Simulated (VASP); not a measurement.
The system is AlCo.

```
Al Co
1.0
     0.00000    2.24427    2.24427
     2.24427    0.00000    2.24427
     2.24427    2.24427    0.00000
Al Co
1 1
Direct
  0.00000 0.00000 0.00000
  0.50000 0.50000 0.50000
```

| Item | Value |
| --- | --- |
| Program | VASP 6.6.1 |
| Task | relaxation of cell and atoms |
| Functional | PBE |
| Potentials or basis | VASP PAW PBE potentials, release 64 (Al, Co) |
| Cutoff | 600 eV |
| k mesh | 6 × 6 × 6 |
| Occupations | gaussian, width 0.1 eV |
| Spin | no spin polarisation |

At the start: pressure 35.1 GPa; volume 11.30 Å³/atom.

Task: Where does the relaxation end?

Result: Over 3 steps the energy falls by 225.2 meV/atom and the volume is 13.75 Å³/atom (+21.6 %); space group Fm-3m (No. 225, to 0.1 Å) before and after.

Step by step:
| step | energy change (eV) | largest force (eV/Å) | pressure (GPa) | volume (Å³) |
| --- | --- | --- | --- | --- |
| 1 | 0.0000 | 0.0000 | 35.15 | 22.61 |
| 2 | -0.2560 | 0.0000 | -12.83 | 31.73 |
| 3 | -0.4503 | 0.0000 | -0.16 | 27.50 |

Final structure:
```cif
data_structure
_symmetry_space_group_name_H-M 'P 1'
_symmetry_Int_Tables_number 1
_cell_length_a 3.3879
_cell_length_b 3.3879
_cell_length_c 3.3879
_cell_angle_alpha 60.000
_cell_angle_beta 60.000
_cell_angle_gamma 60.000
_cell_volume 27.50
loop_
_atom_site_label
_atom_site_type_symbol
_atom_site_fract_x
_atom_site_fract_y
_atom_site_fract_z
_atom_site_occupancy
Al1 Al 0.00000 0.00000 0.00000 1
Co1 Co 0.50000 0.50000 0.50000 1
```

Caveat: the k points lie up to 0.38 Å⁻¹ apart in the final cell; the volume moved by over 15 % at a fixed basis, so the end points are rough; the run has no spin polarisation.

The PBE cell relaxation behind this (2 atoms in its input) took 31 s on one MPI rank of AMD EPYC 7R13. The command was `mpirun -np 1 vasp_std > vasp.out`. The host was shared, so the time is rough.
